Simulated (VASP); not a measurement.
Set up this calculation in VASP 6.6.1, as the native input.

```yaml
Task: single point
Functional: PBE
Potentials_or_basis: VASP PAW PBE potentials, release 64 (Zr_sv, F)
Cutoff: 600 eV
k_mesh: 18 × 18 × 18
Occupations: gaussian, width 0.1 eV
Spin: no spin polarisation
Dipole_correction: no
Further_INCAR_settings: ALGO = Normal; EDIFF = 1e-06; NBANDS = 16
```

The structure of ZrF lies in POSCAR:

```
ZrF
1.0
    3.1241698620      0.0000000000      0.0000000000
    0.0000000000      3.1241698620      0.0000000000
    0.0000000000      0.0000000000      3.1241698620
Zr F
1 1
Direct
    0.0000000000      0.0000000000      0.0000000000
    0.5000000000      0.5000000000      0.5000000000
```

These files were run (other wordings do the same):

INCAR

```
ALGO = Normal ; EDIFF = 1E-6
ENCUT = 600 ; GGA = PE
GGA_COMPAT = False ; ISIF = 2
ISMEAR = 0 ; LASPH = True
LCHARG = False ; LREAL = False
LWAVE = False ; NBANDS = 16
NELM = 120 ; PREC = Accurate
SIGMA = 0.1
```

KPOINTS

```
k-points
0
Gamma
  18 18 18
```

Potentials or basis: VASP PAW PBE potentials, release 64 (Zr_sv, F).

The run is started by

```bash
$ cat potpaw_PBE.64/Zr_sv/POTCAR potpaw_PBE.64/F/POTCAR > POTCAR
$ mpirun -np 1 vasp_std > vasp.out
```

It gave:

* Pressure: -0.1 GPa
* Band gap on the k mesh: zero (an odd number of electrons rules out a gap without spin polarisation)

Caveat: an odd number of electrons without spin polarisation forces a metal; a magnetic or distorted state may lie lower.

Wall time 2.3 min on 1 thread of Intel(R) Xeon(R) Processor (Emerald Rapids), on a shared host, peak memory 0.26 GiB.
